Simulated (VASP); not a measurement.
NaAu:

```
Na Au
1.0
     2.04518    1.18079    2.95065
    -2.04518    1.18079    2.95065
     0.00000   -2.36157    2.95065
Na Au
1 1
Direct
  0.50000 0.50000 0.50000
  0.00000 0.00000 0.00000
```

The cell was generated, and may not be a known phase.

```yaml
Program: VASP 6.6.1
Task: relaxation of cell and atoms
Functional: PBE
Potentials_or_basis: VASP PAW PBE potentials, release 64 (Na_pv, Au)
Cutoff: 500 eV
k_mesh: 6 × 6 × 6
Occupations: gaussian, width 0.1 eV
Spin: no spin polarisation
```

At the start: pressure 7.8 GPa; volume 21.38 Å³/atom.

Q: Where does the relaxation end?

A: Over 4 steps the energy falls by 111.3 meV/atom and the volume is 26.98 Å³/atom (+26.2 %); space group R-3m (No. 166, to 0.1 Å) before and after.

The path:
| step | energy change (eV) | largest force (eV/Å) | pressure (GPa) | volume (Å³) |
| --- | --- | --- | --- | --- |
| 1 | 0.0000 | 0.0000 | 7.75 | 42.75 |
| 2 | -0.1944 | 0.0000 | 2.10 | 49.48 |
| 3 | -0.2205 | 0.0000 | 0.51 | 52.77 |
| 4 | -0.2226 | 0.0000 | 0.06 | 53.95 |

Final structure:
```
CELL_PARAMETERS angstrom
2.22295 1.28342 3.15183
-2.22295 1.28342 3.15183
0.00000 -2.56684 3.15183
ATOMIC_POSITIONS crystal
Na 0.50000 0.50000 0.50000
Au 0.00000 0.00000 0.00000
```

Caveat: the volume moved by over 15 % at a fixed basis, so the end points are rough.

The PBE cell relaxation behind this (2 atoms in its input) needed 28 s on one MPI rank of Intel Xeon 8481C. The command was `mpirun -np 1 vasp_std > vasp.out`. The host was shared, so the time is rough.
